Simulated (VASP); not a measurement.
# Os (Fm-3m) in VASP: relaxation of cell and atoms with PBEsol

Aim: the relaxation of cell and atoms of Os with PBEsol.

All numbers are computed with VASP 6.6.1; they aren't measurements. Logs are shortened: lines on timing, memory, paths and dates and some standing lists are left out, and cuts for length are marked.

### 1 The cell of the first run

The structure is cubic, space group Fm-3m (No. 225). Conventional cell: a = 3.825 Å, b = 3.825 Å, c = 3.825 Å, α = 90.00°, β = 90.00°, γ = 90.00°. Within 3.6 Å of Os (site symmetry m-3m) lie 12 Os at 2.70 Å.

This isn't the form of Os at room conditions, which is hcp.

### 2 Relaxation of cell and atoms, PBEsol

The input, INCAR:

```
SYSTEM = Os
PREC     = Accurate       ! precision mode
ENCUT    = 600            ! plane-wave cutoff, eV
EDIFF    = 1E-7           ! SCF threshold, eV
ISMEAR   = -1             ! smearing method
SIGMA    = 0.1            ! smearing width, eV
LREAL    = .False.        ! projectors in reciprocal space
LASPH    = .True.         ! aspherical terms in the spheres
NELM     = 120            ! most SCF steps
ALGO     = Normal         ! electronic algorithm
ISIF     = 3              ! what is computed and relaxed
LWAVE    = .False.        ! write WAVECAR
LCHARG   = .False.        ! write CHGCAR
GGA      = PS             ! functional
IBRION   = 2              ! ionic algorithm
NSW      = 80             ! ionic steps
EDIFFG   = -0.01          ! ionic threshold
GGA_COMPAT= .False.      
NELMIN   = 4
```

The input, KPOINTS:

```
Automatic mesh
0
Gamma
  14 14 14
  0 0 0
```

The input, POSCAR:

```
Os
1.0
    0.0000000000      1.9125401025      1.9125401025
    1.9125401025      0.0000000000      1.9125401025
    1.9125401025      1.9125401025      0.0000000000
Os
1
Direct
    0.0000000000      0.0000000000      0.0000000000
```

Potentials or basis: VASP PAW PBE potentials, release 64 (Os).

Run with:

```bash
cat potpaw_PBE.64/Os/POTCAR > POTCAR
mpirun -np 1 vasp_std > vasp.out
```

OUTCAR:

```text
SYSTEM = Os
   PREC = Accurate
   ENCUT = 600
   EDIFF = 1E-7
   ISMEAR = -1
   LREAL = .False.
   LASPH = .True.
   NELM = 120
   ISIF = 3
   GGA = PS
   IBRION = 2
   NSW = 80
   EDIFFG = -0.01
   NELMIN = 4

 ion  position               nearest neighbor table
   1  0.000  0.000  0.000-

  LATTYP: Found a face centered cubic cell.
 ALAT       =     3.8250802050

  Lattice vectors:

 A1 = (   0.0000000000,   1.9125401025,   1.9125401025)
 A2 = (   1.9125401025,   0.0000000000,   1.9125401025)
 A3 = (   1.9125401025,   1.9125401025,   0.0000000000)

Analysis of symmetry for initial positions (statically):
=====================================================================
 Subroutine PRICEL returns:
 Original cell was already a primitive cell.

 Routine SETGRP: Setting up the symmetry group for a
 face centered cubic supercell.

 Subroutine GETGRP returns: Found 48 space group operations
 (whereof 48 operations were pure point group operations)
 out of a pool of 48 trial point group operations.

The static configuration has the point symmetry O_h .

Analysis of symmetry for dynamics (positions and initial velocities):
=====================================================================
 Subroutine PRICEL returns:
 Original cell was already a primitive cell.

 Routine SETGRP: Setting up the symmetry group for a
 face centered cubic supercell.

 Subroutine GETGRP returns: Found 48 space group operations
 (whereof 48 operations were pure point group operations)
 out of a pool of 48 trial point group operations.

The dynamic configuration has the point symmetry O_h .

 Subroutine INISYM returns: Found 48 space group operations
 (whereof 48 operations are pure point group operations),
 and found     1 'primitive' translations

----------------------------------------------------------------------------------------

                                     Primitive cell

  volume of cell :      13.9914

  direct lattice vectors                    reciprocal lattice vectors
     0.000000000  1.912540102  1.912540102    -0.261432427  0.261432427  0.261432427
     1.912540102  0.000000000  1.912540102     0.261432427 -0.261432427  0.261432427
     1.912540102  1.912540102  0.000000000     0.261432427  0.261432427 -0.261432427

  length of vectors
[... 94 lines left out ...]
   EFERMI =   0.00;   METHOD = LEGACY
   ISMEAR =    -1;   SIGMA  =   0.10  broadening in eV -4-tet -1-fermi 0-gaus
   EFERMI_NEDOS =   21; number of points for ismear=-14 and -15
   IALGO  =     38    algorithm
   IMIX   =      4    mixing-type and parameters
     AMIX     =   0.40;   BMIX     =  1.00
     AMIX_MAG =   1.60;   BMIX_MAG =  1.00
  volume/ion in A,a.u.               =      13.99        94.42
  Fermi-wavevector in a.u.,A,eV,Ry     =   1.358786  2.567733 25.120415  1.846298
  Thomas-Fermi vector in A             =   2.485589
   LORBIT       =      0    0 simple, 1 ext, 2 COOP (PROOUT), +10 PAW based schemes
   GGA     = PS    functional components
   LHFCALC =     F    Hartree Fock is set to
   AEXX    =    0.0000 exact exchange contribution
   IVDW    =     0    specifies the selected vdW correction
   LEPSILON=     F    determine dielectric tensor
   LRPA    =     F    only Hartree local field effects (RPA)
 conjugate gradient relaxation of ions
 non-spin polarized calculation
  energy-cutoff  :      600.00
  volume of cell :       13.99
 maximum number of plane-waves:       489
 NGX is ok and might be reduce to    24

--------------------------------------- Ionic step        1  -------------------------------------------

 number of electron       8.0000000 magnetization

 Free energy of the ion-electron system (eV)
  ---------------------------------------------------
  ext. energy  EPLUGINS =         0.00000000
  ---------------------------------------------------
  free energy    TOTEN  =       -12.10955307 eV

  energy without entropy =      -12.07763130  energy(sigma->0) =      -12.09359218

------------------------ aborting loop because EDIFF is reached ----------------------------------------

  FORCE on cell =-STRESS in cart. coord.  units (eV):
  Direction    XX          YY          ZZ          XY          YZ          ZX
  --------------------------------------------------------------------------------------
  -------------------------------------------------------------------------------------
  Total       -0.0384400     -0.0384400     -0.0384400      0.0000000      0.0000000      0.0000000
  in kB       -4.4018179     -4.4018179     -4.4018179      0.0000000      0.0000000      0.0000000
  external PRESSURE =      -4.4018179 kB  Pullay stress =       0.0000000 kB
[... 57 lines left out ...]
--------------------------------------- Ionic step        3  -------------------------------------------

 number of electron       8.0000000 magnetization

 Free energy of the ion-electron system (eV)
  ---------------------------------------------------
  ext. energy  EPLUGINS =         0.00000000
  ---------------------------------------------------
  free energy    TOTEN  =       -12.10957385 eV

  energy without entropy =      -12.07768682  energy(sigma->0) =      -12.09363034

 E-fermi :   9.1634     XC(G=0): -14.1574

 val. band max:        9.1590216753   @ k =   0.3571   0.2857   0.0714
 cond. band min:       9.1719568836   @ k =   0.2857   0.0714   0.0000
 fundamental gap:      0.0129352083
 Fermi energy:         9.1633551571

 k-point     1 :       0.0000    0.0000    0.0000
  band No.  band energies     occupation
      1      -1.6846      2.00000
      2       6.1804      2.00000
      3       6.1804      2.00000
      4       6.1804      2.00000
      5       9.2540      0.57538
      6       9.2540      0.57538
      7      23.4715      0.00000
      8      29.2766      0.00000
[... 243 lines left out ...]
 k-point    24 :       0.2857    0.1429    0.0000
  band No.  band energies     occupation
      1       1.1900      2.00000
      2       4.6091      2.00000
      3       6.5267      2.00000
      4       7.4173      2.00000
      5       8.8973      1.86929
      6      10.3318      0.00002
      7      24.7728      0.00000
      8      27.8734      0.00000

 [... further k-points ...]

------------------------ aborting loop because EDIFF is reached ----------------------------------------

  FORCE on cell =-STRESS in cart. coord.  units (eV):
  Direction    XX          YY          ZZ          XY          YZ          ZX
  --------------------------------------------------------------------------------------
  -------------------------------------------------------------------------------------
  Total        0.0009581      0.0009581      0.0009581      0.0000000      0.0000000      0.0000000
  in kB        0.1098232      0.1098232      0.1098232      0.0000000      0.0000000      0.0000000
  external PRESSURE =       0.1098232 kB  Pullay stress =       0.0000000 kB
[... 16 lines left out ...]
  FREE ENERGIE OF THE ION-ELECTRON SYSTEM (eV)
  ---------------------------------------------------
  free  energy   TOTEN  =       -12.1095738499 eV

  energy  without entropy=      -12.0776868241  energy(sigma->0) =      -12.09363034

 reached required accuracy - stopping structural energy minimisation
```

OSZICAR:

```text
N       E                     dE             d eps       ncg     rms          rms(c)
DAV:   1     0.379761619983E+02    0.37976E+02   -0.46941E+03  1680   0.106E+03
DAV:   2    -0.118650894105E+02   -0.49841E+02   -0.48044E+02  1728   0.236E+02
DAV:   3    -0.128626636218E+02   -0.99757E+00   -0.99231E+00  2312   0.331E+01
[... 20 lines left out ...]
DAV:   2    -0.121096646211E+02    0.46158E-03   -0.74777E-04  2032   0.274E-01    0.129E-01
DAV:   3    -0.121095719187E+02    0.92702E-04   -0.34970E-04  2096   0.179E-01    0.867E-03
DAV:   4    -0.121095735153E+02   -0.15965E-05   -0.35434E-06  1888   0.138E-02    0.267E-03
DAV:   5    -0.121095738097E+02   -0.29447E-06   -0.62317E-07  2216   0.571E-03    0.783E-04
DAV:   6    -0.121095738499E+02   -0.40205E-07   -0.30106E-08   896   0.215E-03
   3 F= -.12109574E+02 E0= -.12093630E+02  d E =-.207841E-04
```

Wall time 20 s (1 thread of Intel Xeon 8481C, shared host); peak memory 0.15 GiB.

What came out:

* Free energy: -12.1096 eV
* Relaxed volume: 13.98 Å³/atom
* Relaxed cell: a = 2.704 Å, b = 2.704 Å, c = 2.704 Å, α = 60.00°, β = 60.00°, γ = 60.00°
* Space group after relaxing (to 0.1 Å): Fm-3m (No. 225)
* Energy gained by relaxing: 0.0 meV/atom
* Ionic steps: 3
* Pressure after relaxing: 0.0 GPa
* Band gap on the k mesh: zero (bands 4 and 5 overlap by 3.80 eV)

Final structure:
```xyz
1
Lattice="0.0000 1.9119 1.9119 1.9119 0.0000 1.9119 1.9119 1.9119 0.0000" Properties=species:S:1:pos:R:3 pbc="T T T"
Os    0.0000    0.0000    0.0000
```

Levels at points of the mesh, in eV from the Fermi level:
```csv
k point,band 1,band 2,band 3,band 4,band 5,band 6,band 7,band 8
"(0.00, 0.00, 0.00)",-10.85,-2.98,-2.98,-2.98,0.09,0.09,14.31,20.11
"(0.50, 0.00, 0.00)",-7.71,-3.14,-3.14,-0.21,2.52,2.52,9.05,13.83
"(0.50, 0.50, 0.00)",-7.61,-6.88,2.38,2.48,3.21,3.21,12.31,12.31
```

Caveat: the PAW data sets were made with another functional, which shifts forces and pressure a little; spin-orbit coupling is left out, which moves the levels of the heavy elements.
